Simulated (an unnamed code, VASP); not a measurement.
TiB2: VASP beside the unnamed code

Contents of INCAR:

```
PREC     = Accurate       # precision mode
ENCUT    = 520            # plane-wave cutoff, eV
EDIFF    = 1E-6           # SCF threshold, eV
ISMEAR   = 0              # smearing method
SIGMA    = 0.1            # smearing width, eV
LREAL    = F              # projectors in reciprocal space
LASPH    = T              # aspherical terms in the spheres
NELM     = 60             # most SCF steps
ALGO     = Normal         # electronic algorithm
ISIF     = 2              # what is computed and relaxed
LWAVE    = F              # write WAVECAR
LCHARG   = F              # write CHGCAR
LDIPOL   = T            
IDIPOL   = 3            
DIPOL    = 0.5 0.5 0.493
GGA      = PE             # functional
NBANDS   = 16             # bands
```

Contents of KPOINTS:

```
Automatic mesh
0
Gamma
  6 6 1
```

POSCAR

```
TiB2
1.0
    3.3603185700      0.0000000000      0.0000000000
   -1.6801592800      2.9101212400      0.0000000000
    0.0000000000      0.0000000000     15.0000000000
Ti B
1 2
Direct
    0.0000000000      0.0000000000      0.5212007500
    0.3333333300      0.6666666700      0.4787992500
    0.6666666700      0.3333333300      0.4787992500
```

Input for the unnamed code:

```yaml
crystal:
  lattice:
    - [3.36031857, 0.0, 0.0]
    - [-1.68015928, 2.91012124, 0.0]
    - [0.0, 0.0, 15.0]
  atoms:
    - { symbol: Ti, position: [0.0, 0.0, 0.52120075] }
    - { symbol: B, position: [0.33333333, 0.66666667, 0.47879925] }
    - { symbol: B, position: [0.66666667, 0.33333333, 0.47879925] }
  periodic: [true, true, false]
basis:
  ecutwfc: 420
kpoints:
  mp_grid: { grid: [6, 6, 1] }
hamiltonian:
  xc: pbe
scf:
  occupations: { method: gaussian, width: 0.1 }
  lower_state_search: "off"
output:
  forces: true
  stress: true
  eigenvalues: true
```

Change from the starting cell: species swapped into a sheet of the MB2-top type.

Alike in both runs: task single point; functional PBE; k mesh 6 × 6 × 1; occupations gaussian, width 0.1 eV; no spin polarisation.

|  | VASP | unnamed code |
| --- | --- | --- |
| version | VASP 6.6.1 | unnamed code |
| potentials or method | VASP PAW PBE potentials, release 64 (Ti_sv, B), cutoff 520 eV | scalar-relativistic, plane waves, PAW |
| valence electrons in the cell | 18 | 18 |

|  | VASP | unnamed code | unnamed code less VASP |
| --- | --- | --- | --- |
| gap on the k mesh at the Fermi level (eV) | 0.16 | 0.16 | +0.003 |
| least direct gap on the mesh (eV) | 0.50 | 0.50 | +0.002 |
| rms of the force components (eV/Å) | 2.443 | 2.451 | +0.0086 |

Atom by atom the forces differ by 0.009 eV/Å (rms over components). The unnamed code's warnings: slab cell height set.

Cost of the runs:

|  | VASP | unnamed code |
| --- | --- | --- |
| wall time | not given | 3.6 s |
| run on | 1 core | 1 thread |
| processor | Intel Xeon 8259CL | Intel Xeon Platinum 8488C (Sapphire Rapids) |
| launch command | `mpirun -np 1 vasp_std > vasp.out` | `dft run input.yaml --threads 1 --pin off --max-ram 2048MiB --backend cpu --events-out ev --progress --plain --runs-dir out` |

Each run was timed once on a host shared with other jobs, which can slow it. A time includes anything else that the run computed. The unnamed code was a development build.
